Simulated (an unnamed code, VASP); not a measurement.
## Rh: VASP beside the unnamed code

File POSCAR:

```
Rh
1.0
   -2.3493979282      2.3493979282      1.2816399384
    2.3493979282     -2.3493979282      1.2816399384
    2.3493979282      2.3493979282     -1.2816399384
Rh
2
Direct
    0.0000000000      0.0000000000      0.0000000000
    0.7500000000      0.2500000000      0.5000000000
```

INCAR.step1

```
SYSTEM = Rh
ALGO = Normal
EDIFF = 1E-5
EDIFFG = -0.005
ENCUT = 680
GGA = PE
GGA_COMPAT = .FALSE.
IBRION = 2
ISIF = 3
ISMEAR = 0
LASPH = .TRUE.
LCHARG = .FALSE.
LREAL = .FALSE.
LWAVE = .TRUE.
NELM = 120
NELMIN = 4
NSW = 100
PREC = Accurate
SIGMA = 0.1
```

File INCAR.step2:

```
SYSTEM = Rh
ALGO = Normal
EDIFF = 1E-7
EDIFFG = -0.04
ENCUT = 680
GGA_COMPAT = .FALSE.
IBRION = 2
ISIF = 3
ISMEAR = 0
ISTART = 1
LASPH = .TRUE.
LCHARG = .FALSE.
LMIXTAU = .TRUE.
LREAL = .FALSE.
LWAVE = .FALSE.
METAGGA = R2SCAN
NELM = 120
NELMIN = 4
NSW = 90
PREC = Accurate
SIGMA = 0.1
```

Contents of KPOINTS:

```
k-points
0
G
  8 8 8
  0 0 0
```

Input for the unnamed code:

```yaml
crystal:
  lattice:
    - [-2.3493979282, 2.3493979282, 1.2816399384]
    - [2.3493979282, -2.3493979282, 1.2816399384]
    - [2.3493979282, 2.3493979282, -1.2816399384]
  atoms:
    - { symbol: Rh, position: [0.0, 0.0, 0.0] }
    - { symbol: Rh, position: [0.75, 0.25, 0.5] }
basis:
  ecutwfc: 500
kpoints:
  mp_grid: { grid: [8, 8, 8] }
hamiltonian:
  xc: r2scan
scf:
  occupations: { method: gaussian, width: 0.1 }
  lower_state_search: "off"
output:
  forces: true
  stress: true
  eigenvalues: true
relax:
  adjacent_minimum: "off"
  f_tol: 0.04
  max_steps: 70
  cell: { stress_tol: 0.4 }
```

Alike in both runs: task relaxation of cell and atoms; functional r2SCAN; k mesh 8 × 8 × 8; occupations gaussian, width 0.1 eV; no spin polarisation.

|  | VASP | unnamed code |
| --- | --- | --- |
| version | VASP 6.6.1 | unnamed code |
| potentials or method | VASP PAW PBE potentials, release 64 (Rh_sv_GW) | scalar-relativistic, plane waves, PAW |
| plane-wave cutoff (eV) | 680 | 500 |
| valence electrons in the cell | 34 | 34 |

|  | VASP | unnamed code | unnamed code less VASP |
| --- | --- | --- | --- |
| gap on the k mesh at the Fermi level, each at its own relaxed structure (eV) | none | none | - |
| relaxed volume (Å³/atom) | 15.21 | 15.23 | +0.021 |
| relaxed length of the cell vector where the two differ most in proportion (Å) | 3.620 | 3.621 | +0.0010 |

VASP's potentials were made for PBE, not for r2SCAN. A gap of «none» marks a metal or a gap that the smearing closes.
